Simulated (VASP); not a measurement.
A run of VASP 6.6.1 is set up as follows.

File INCAR:

```
SYSTEM = LiMg32O32
PREC = Accurate
ENCUT = 520
EDIFF = 1E-7
ISMEAR = -1
SIGMA = 0.05
LREAL = Auto
LASPH = .True.
NELM = 100
ALGO = Normal
ISIF = 2
LWAVE = .False.
LCHARG = .True.
GGA = PS
LELF = .True.
LVHAR = .True.
NELECT = 258.0
NBANDS = 168
LUSENCCL = .False.
```

File KPOINTS:

```
Automatic mesh
0
Gamma
  3 3 3
  0 0 0
```

The input POSCAR:

```
LiMg32O32
1.0
    8.4288080000      0.0000000000      0.0000000000
    0.0000000000      8.4288080000      0.0000000000
    0.0000000000      0.0000000000      8.4288080000
O Mg Li
32 32 1
Direct
    0.2507960000      0.0005870000      0.0002510000
    0.2492490000      0.9972090000      0.5006730000
    0.2492560000      0.5009960000      0.9968770000
    0.2531870000      0.4969890000      0.4966460000
    0.7503870000      0.9998540000      0.9995360000
    0.7496610000      0.0006100000      0.4991640000
    0.7496700000      0.4995030000      0.0002780000
    0.7530810000      0.5010210000      0.5006890000
    0.0010050000      0.2503700000      0.0002450000
    0.9976050000      0.2488090000      0.5006900000
    0.0002950000      0.7499550000      0.9995400000
    0.0010290000      0.7492580000      0.4991770000
    0.5014360000      0.2488270000      0.9968800000
    0.4974140000      0.2527990000      0.4966090000
    0.4999270000      0.7492500000      0.0002740000
    0.5014340000      0.7526350000      0.5006920000
    0.0010080000      0.0005730000      0.2500550000
    0.0002830000      0.9998640000      0.7496370000
    0.9976340000      0.5009980000      0.2484950000
    0.0010300000      0.4994970000      0.7489230000
    0.5014180000      0.9971970000      0.2484940000
    0.4999340000      0.0006130000      0.7489180000
    0.4973960000      0.4969730000      0.2524750000
    0.5014330000      0.5010100000      0.7522960000
    0.2532480000      0.2528210000      0.2524780000
    0.2492610000      0.2488280000      0.7522930000
    0.2492560000      0.7526270000      0.2485000000
    0.2508100000      0.7492450000      0.7489020000
    0.7530600000      0.2488300000      0.2484890000
    0.7496460000      0.2503810000      0.7489080000
    0.7496620000      0.7492360000      0.2500570000
    0.7503860000      0.7499600000      0.7496380000
    0.0002230000      0.9997870000      0.9994640000
    0.9974480000      0.9970170000      0.5001360000
    0.9974580000      0.5004540000      0.9967120000
    0.0003670000      0.5000320000      0.4996960000
    0.5008880000      0.9970450000      0.9967090000
    0.5004480000      0.9999670000      0.4997040000
    0.5004540000      0.5000180000      0.9996240000
    0.5172720000      0.5168130000      0.5164570000
    0.2502180000      0.2498010000      0.9996290000
    0.2334820000      0.2331060000      0.5163840000
    0.2498000000      0.7528080000      0.9967050000
    0.2502300000      0.7498630000      0.4997090000
    0.7532230000      0.2493680000      0.9967090000
    0.7502900000      0.2498090000      0.4997060000
    0.7504800000      0.7500520000      0.9994760000
    0.7532690000      0.7528390000      0.5001550000
    0.2502180000      0.9999360000      0.2494830000
    0.2497920000      0.9970390000      0.7524570000
    0.2335170000      0.5167170000      0.2327510000
    0.2502240000      0.5000480000      0.7495440000
    0.7532160000      0.9970290000      0.2490510000
    0.7504660000      0.9998170000      0.7497220000
    0.7503090000      0.5000300000      0.2494660000
    0.7532660000      0.5004670000      0.7525240000
    0.0003690000      0.2497900000      0.2494730000
    0.9974580000      0.2493750000      0.7524760000
    0.9974510000      0.7527870000      0.2490460000
    0.0002250000      0.7500360000      0.7497250000
    0.5171340000      0.2331070000      0.2327890000
    0.5004540000      0.2498230000      0.7495470000
    0.5004700000      0.7498680000      0.2494740000
    0.5009020000      0.7528240000      0.7525130000
    0.3753440000      0.3749620000      0.3746220000
```

Potentials or basis: VASP PAW PBE potentials, release 64 (O, Mg, Li_sv).

Command:

```bash
$ cat potpaw_PBE.64/O/POTCAR potpaw_PBE.64/Mg/POTCAR potpaw_PBE.64/Li_sv/POTCAR > POTCAR
$ mpirun -np 1 vasp_std > vasp.out
```

(1) What does it give for the largest force?

Results:

(1) 0.038 eV/Å.

Caveat: the cell carries a net charge on a neutralising background, which shifts energy and pressure; the PAW data sets were made with another functional, which shifts forces and pressure a little.

Timing: the PBEsol single point behind this (65 atoms in its input) took 3 min of wall time on one NVIDIA H100 GPU, with one MPI rank of Intel Xeon 8481C. The host was shared, so the time is rough.
